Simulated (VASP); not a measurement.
# CoSi2 (MoSi2 type) (I4/mmm) in VASP: single point with PBE

Aim: the single point of CoSi2 (MoSi2 type) with PBE.

Everything below comes from runs of VASP 6.6.1. Logs are shortened: lines on timing, memory, paths and dates and some standing lists are left out, and cuts for length are marked.

### Step 1. The cell of the first run

The structure is tetragonal, space group I4/mmm (No. 139). Conventional cell: a = 2.934 Å, b = 2.934 Å, c = 6.709 Å, α = 90.00°, β = 90.00°, γ = 90.00°. Co (site symmetry 4/mmm) has 10 Si at 2.25 to 2.35 Å and 4 Co at 2.93 Å within 3.0 Å. Si (site symmetry 4mm) has 9 Si at 2.21 to 2.93 Å and 5 Co at 2.25 to 2.35 Å within 3.0 Å.

### Step 2. Single point, PBE

Contents of INCAR:

```
PREC = Accurate
ENCUT = 690
EDIFF = 1E-6
ISMEAR = -1
SIGMA = 0.05
LREAL = F
LASPH = T
NELM = 120
ALGO = Normal
ISIF = 2
LWAVE = F
LCHARG = F
GGA = PE
NBANDS = 20
GGA_COMPAT = F
```

Contents of KPOINTS:

```
Automatic mesh
0
Gamma
  14 14 14
```

Contents of POSCAR:

```
CoSi2
1.0
   -1.4671492580      1.4671492580      3.3545524149
    1.4671492580     -1.4671492580      3.3545524149
    1.4671492580      1.4671492580     -3.3545524149
Co Si
1 2
Direct
    0.0000000000      0.0000000000      0.0000000000
    0.3352097134      0.3352097134      0.0000000000
   -0.3352097134     -0.3352097134      0.0000000000
```

Potentials or basis: VASP PAW PBE potentials, release 64 (Co_sv, Si).

Launch:

```console
$ cat potpaw_PBE.64/Co_sv/POTCAR potpaw_PBE.64/Si/POTCAR > POTCAR
$ mpirun -np 1 vasp_std > vasp.out
```

OUTCAR:

```text
PREC = Accurate
   ENCUT = 690
   EDIFF = 1E-6
   ISMEAR = -1
   LREAL = F
   LASPH = T
   NELM = 120
   ISIF = 2
   GGA = PE

 ion  position               nearest neighbor table
   1  0.000  0.000  0.000-   2 2.25   3 2.25   3 2.35   2 2.35   3 2.35   3 2.35   3 2.35   2 2.35
                             2 2.35   2 2.35
   2  0.335  0.335  0.000-   3 2.21   1 2.25   1 2.35   1 2.35   1 2.35   1 2.35   3 2.37   3 2.37
                             3 2.37   3 2.37
   3  0.665  0.665  0.000-   2 2.21   1 2.25   1 2.35   1 2.35   1 2.35   1 2.35   2 2.37   2 2.37
                             2 2.37   2 2.37

  LATTYP: Found a body centered tetragonal cell.
 ALAT       =     2.9342985160
 C/A-ratio  =     2.2864424983

  Lattice vectors:

 A1 = (  -1.4671492580,   1.4671492580,   3.3545524149)
 A2 = (   1.4671492580,  -1.4671492580,   3.3545524149)
 A3 = (   1.4671492580,   1.4671492580,  -3.3545524149)

Analysis of symmetry for initial positions (statically):
=====================================================================
 Subroutine PRICEL returns:
 Original cell was already a primitive cell.

 Routine SETGRP: Setting up the symmetry group for a
 body centered tetragonal supercell.

 Subroutine GETGRP returns: Found 16 space group operations
 (whereof 16 operations were pure point group operations)
 out of a pool of 16 trial point group operations.

The static configuration has the point symmetry D_4h.

Analysis of symmetry for dynamics (positions and initial velocities):
=====================================================================
 Subroutine PRICEL returns:
 Original cell was already a primitive cell.

 Routine SETGRP: Setting up the symmetry group for a
 body centered tetragonal supercell.

 Subroutine GETGRP returns: Found 16 space group operations
 (whereof 16 operations were pure point group operations)
 out of a pool of 16 trial point group operations.

The dynamic configuration has the point symmetry D_4h.

 Subroutine INISYM returns: Found 16 space group operations
 (whereof 16 operations are pure point group operations),
 and found     1 'primitive' translations

----------------------------------------------------------------------------------------

                                     Primitive cell

  volume of cell :      28.8831

  direct lattice vectors                    reciprocal lattice vectors
    -1.467149258  1.467149258  3.354552415     0.000000000  0.340796955  0.149051181
     1.467149258 -1.467149258  3.354552415     0.340796955  0.000000000  0.149051181
     1.467149258  1.467149258 -3.354552415     0.340796955  0.340796955  0.000000000

  length of vectors
     3.944372674  3.944372674  3.944372674     0.371966153  0.371966153  0.481959676

  position of ions in fractional coordinates (direct lattice)
     0.000000000  0.000000000  0.000000000
     0.335209713  0.335209713  0.000000000
     0.664790287  0.664790287  0.000000000

  ion indices of the primitive-cell ions
   primitive index   ion index
                 1           1
                 2           2
                 3           3

----------------------------------------------------------------------------------------

 KPOINTS: Automatic mesh

Automatic generation of k-mesh.
 Grid dimensions read from file:
 generate k-points for:   14   14   14

 Generating k-lattice:

  Cartesian coordinates                     Fractional coordinates (reciprocal lattice)
     0.000000000  0.024342640  0.010646513     0.071428571  0.000000000  0.000000000
     0.024342640  0.000000000  0.010646513     0.000000000  0.071428571  0.000000000
     0.024342640  0.024342640  0.000000000     0.000000000  0.000000000  0.071428571

  Length of vectors
     0.026569011  0.026569011  0.034425691

  Shift w.r.t. Gamma in fractional coordinates (k-lattice)
     0.000000000  0.000000000  0.000000000

 Subroutine IBZKPT returns following result:
 ===========================================

 Found    244 irreducible k-points:

 Following reciprocal coordinates:
            Coordinates               Weight
  0.000000  0.000000  0.000000      1.000000
  0.071429 -0.000000  0.000000      8.000000
  0.142857  0.000000 -0.000000      8.000000
  0.214286 -0.000000  0.000000      8.000000
  0.285714  0.000000  0.000000      8.000000
  0.357143  0.000000  0.000000      8.000000
[... 16 lines left out ...]
  0.214286  0.142857  0.000000     16.000000
  0.285714  0.142857  0.000000     16.000000
 [... further k-points ...]
   k-points           NKPTS =    244   k-points in BZ     NKDIM =    244   number of bands    NBANDS=     20
   number of dos      NEDOS =    301   number of ions     NIONS =      3
   total plane-waves  NPLWV =  46656
   dimension x,y,z NGX =    36 NGY =   36 NGZ =   36
   dimension x,y,z NGXF=    72 NGYF=   72 NGZF=   72
   ions per type =               1   2
   NGX,Y,Z   is equivalent  to a cutoff of  15.17, 15.17, 15.17 a.u.
   NGXF,Y,Z  is equivalent  to a cutoff of  30.35, 30.35, 30.35 a.u.
 SYSTEM =  unknown system
   PREC   = accura    normal or accurate (medium, high low for compatibility)
   ISTART =      0    job   : 0-new  1-cont  2-samecut
   ICHARG =      2    charge: 1-file 2-atom 10-const
   ISPIN  =      1    spin polarized calculation?
   LNONCOLLINEAR =      F non collinear calculations
   LSORBIT =      F    spin-orbit coupling
   LASPH  =      T    aspherical Exc in radial PAW
   ENCUT  =  690.0 eV  50.71 Ry    7.12 a.u.   8.45  8.45  8.45*2*pi/ulx,y,z
   NELM   =    120;   NELMIN=  2; NELMDL= -5     # of ELM steps
   EDIFF  = 0.1E-05   stopping-criterion for ELM
   LREAL  =      F    real-space projection
   EDIFFG = 0.1E-04   stopping-criterion for IOM
   NSW    =      0    number of steps for IOM
   IBRION =     -1    ionic relax: 0-MD 1-quasi-New 2-CG
   NFREE  =      0    steps in history (QN), initial steepest desc. (CG)
   ISIF   =      2    stress and relaxation
   ISYM   =      2    0-nonsym 1-usesym 2-fastsym
   POTIM  = 0.5000    time-step for ionic-motion
   TEBEG  =    0.0;   TEEND  =   0.0 temperature during run
   PSTRESS=    0.0 pullay stress
   NELECT =      25.0000    total number of electrons
   NUPDOWN=      -1.0000    fix difference up-down
   EMIN   =  10.00;   EMAX   =-10.00  energy-range for DOS
   EFERMI =   0.00;   METHOD = LEGACY
   ISMEAR =    -1;   SIGMA  =   0.05  broadening in eV -4-tet -1-fermi 0-gaus
   EFERMI_NEDOS =   21; number of points for ismear=-14 and -15
   IALGO  =     38    algorithm
   IMIX   =      4    mixing-type and parameters
     AMIX     =   0.40;   BMIX     =  1.00
     AMIX_MAG =   1.60;   BMIX_MAG =  1.00
  volume/ion in A,a.u.               =       9.63        64.97
  Fermi-wavevector in a.u.,A,eV,Ry     =   1.560177  2.948306 33.118638  2.434151
  Thomas-Fermi vector in A             =   2.663427
   LORBIT       =      0    0 simple, 1 ext, 2 COOP (PROOUT), +10 PAW based schemes
   GGA     = PE    functional components
   LHFCALC =     F    Hartree Fock is set to
   AEXX    =    0.0000 exact exchange contribution
   IVDW    =     0    specifies the selected vdW correction
   LEPSILON=     F    determine dielectric tensor
   LRPA    =     F    only Hartree local field effects (RPA)
 non-spin polarized calculation
  energy-cutoff  :      690.00
  volume of cell :       28.88
 maximum number of plane-waves:      1209
 NGX is ok and might be reduce to    36

 number of electron      24.9999998 magnetization

 Free energy of the ion-electron system (eV)
  ---------------------------------------------------
  ext. energy  EPLUGINS =         0.00000000
  ---------------------------------------------------
  free energy    TOTEN  =       -17.16244363 eV

  energy without entropy =      -17.15334973  energy(sigma->0) =      -17.15789668

 E-fermi :  16.3005     XC(G=0): -13.4735

 val. band max:       16.2819906973   @ k =  -0.2857   0.2857   0.0000
 cond. band min:      16.3081687851   @ k =  -0.4286   0.1429   0.0714
 fundamental gap:      0.0261780878
 Fermi energy:        16.3005116593

 k-point     1 :       0.0000    0.0000    0.0000
  band No.  band energies     occupation
      1     -79.5730      2.00000
      2     -43.0777      2.00000
      3     -42.8211      2.00000
      4     -42.8211      2.00000
      5      -0.6960      2.00000
      6       8.7504      2.00000
[... 12 lines left out ...]
     19      25.9195      0.00000
     20      26.7706      0.00000

 k-point     2 :       0.0714   -0.0000    0.0000
  band No.  band energies     occupation
      1     -79.5728      2.00000
      2     -43.0775      2.00000
      3     -42.8226      2.00000
      4     -42.8209      2.00000
      5      -0.5924      2.00000
      6       8.7294      2.00000
[... 12 lines left out ...]
     19      26.0627      0.00000
     20      27.2422      0.00000

 k-point     3 :       0.1429    0.0000   -0.0000
  band No.  band energies     occupation
      1     -79.5725      2.00000
      2     -43.0773      2.00000
      3     -42.8274      2.00000
      4     -42.8205      2.00000
      5      -0.2830      2.00000
      6       8.6624      2.00000
[... 12 lines left out ...]
     19      26.0998      0.00000
     20      26.6476      0.00000

 k-point     4 :       0.2143   -0.0000    0.0000
  band No.  band energies     occupation
      1     -79.5721      2.00000
      2     -43.0769      2.00000
      3     -42.8341      2.00000
      4     -42.8200      2.00000
      5       0.2275      2.00000
      6       8.4906      2.00000
[... 12 lines left out ...]
     19      25.4235      0.00000
     20      25.9637      0.00000

 k-point     5 :       0.2857    0.0000    0.0000
  band No.  band energies     occupation
      1     -79.5716      2.00000
      2     -43.0764      2.00000
      3     -42.8417      2.00000
      4     -42.8193      2.00000
      5       0.9312      2.00000
      6       7.8985      2.00000
[... 12 lines left out ...]
     19      25.5960      0.00000
     20      27.5020      0.00000

 k-point     6 :       0.3571    0.0000    0.0000
  band No.  band energies     occupation
      1     -79.5712      2.00000
      2     -43.0759      2.00000
      3     -42.8485      2.00000
      4     -42.8188      2.00000
      5       1.8155      2.00000
      6       6.7353      2.00000
[... 12 lines left out ...]
     19      25.1364      0.00000
     20      27.5426      0.00000

 k-point     7 :       0.4286   -0.0000    0.0000
  band No.  band energies     occupation
      1     -79.5709      2.00000
      2     -43.0758      2.00000
      3     -42.8533      2.00000
      4     -42.8185      2.00000
      5       2.8582      2.00000
      6       5.4122      2.00000
[... 12 lines left out ...]
     19      25.5532      0.00000
     20      26.3379      0.00000
[... 277 lines left out ...]
 k-point    20 :      -0.1429    0.0714   -0.0000
  band No.  band energies     occupation
      1     -79.5724      2.00000
      2     -43.0771      2.00000
      3     -42.8273      2.00000
      4     -42.8222      2.00000
      5      -0.2457      2.00000
      6       8.9407      2.00000
[... 12 lines left out ...]
     19      25.6882      0.00000
     20      26.5967      0.00000

 k-point    21 :      -0.0714    0.0714    0.0000
  band No.  band energies     occupation
      1     -79.5727      2.00000
      2     -43.0773      2.00000
      3     -42.8225      2.00000
      4     -42.8225      2.00000
      5      -0.5219      2.00000
      6       8.8639      2.00000
[... 12 lines left out ...]
     19      26.3668      0.00000
     20      27.3113      0.00000

 k-point    22 :       0.1429    0.1429   -0.0000
  band No.  band energies     occupation
      1     -79.5721      2.00000
      2     -43.0770      2.00000
      3     -42.8270      2.00000
      4     -42.8266      2.00000
      5       0.2526      2.00000
      6       8.1174      2.00000
[... 12 lines left out ...]
     19      24.6217      0.00000
     20      28.0073      0.00000

 k-point    23 :       0.2143    0.1429    0.0000
  band No.  band energies     occupation
      1     -79.5717      2.00000
      2     -43.0766      2.00000
      3     -42.8336      2.00000
      4     -42.8262      2.00000
      5       0.8164      2.00000
      6       7.8681      2.00000
[... 12 lines left out ...]
     19      25.6799      0.00000
     20      28.1160      0.00000

 k-point    24 :       0.2857    0.1429    0.0000
  band No.  band energies     occupation
      1     -79.5712      2.00000
      2     -43.0761      2.00000
      3     -42.8410      2.00000
      4     -42.8255      2.00000
      5       1.5654      2.00000
      6       7.4570      2.00000
[... 12 lines left out ...]
     19      26.8277      0.00000
     20      27.7377      0.00000

 [... further k-points ...]
[... 5 lines left out ...]
  --------------------------------------------------------------------------------------
  -------------------------------------------------------------------------------------
  Total       11.1910542     11.1910542     11.2044290      0.0000000     -0.0000000      0.0000000
  in kB      620.7809919    620.7809919    621.5229104      0.0000000     -0.0000000      0.0000000
  external PRESSURE =     621.0282981 kB  Pullay stress =       0.0000000 kB

 VOLUME and BASIS-vectors are now :
 -----------------------------------------------------------------------------
  energy-cutoff  :      690.00
  volume of cell :       28.88
      direct lattice vectors                 reciprocal lattice vectors
    -1.467149258  1.467149258  3.354552415     0.000000000  0.340796955  0.149051181
     1.467149258 -1.467149258  3.354552415     0.340796955  0.000000000  0.149051181
     1.467149258  1.467149258 -3.354552415     0.340796955  0.340796955  0.000000000

 POSITION                                       TOTAL-FORCE (eV/Angst)
 -----------------------------------------------------------------------------------
      0.00000      0.00000      0.00000        -0.000000     -0.000000     -0.000000
      0.00000      0.00000      2.24896         0.000000      0.000000      0.007967
      0.00000      0.00000      4.46015         0.000000      0.000000     -0.007967
 -----------------------------------------------------------------------------------
    total drift:                               -0.000000     -0.000000      0.000000

  FREE ENERGIE OF THE ION-ELECTRON SYSTEM (eV)
  ---------------------------------------------------
  free  energy   TOTEN  =       -17.1624436297 eV

  energy  without entropy=      -17.1533497270  energy(sigma->0) =      -17.15789668
```

Run time: 13 min. Hardware: 1 thread of AMD EPYC 7R13 (Zen 3), shared host; peak memory 0.3 GiB.

Results:

| Quantity | Value |
| --- | --- |
| Free energy | -17.1624 eV |
| Pressure | 62.1 GPa |
| Largest force | 0.008 eV/Å |
| Band gap on the k mesh | zero (an odd number of electrons rules out a gap without spin polarisation) |

Forces on the atoms (eV/Å):
```
Co   0.000  0.000  0.000
Si   0.000  0.000  0.008
Si   0.000  0.000 -0.008
```

Caveat: the cell stands under pressure; an odd number of electrons without spin polarisation forces a metal; a magnetic or distorted state may lie lower.

The gap in the log of VASP goes by the Fermi energy; the results here count the filled bands.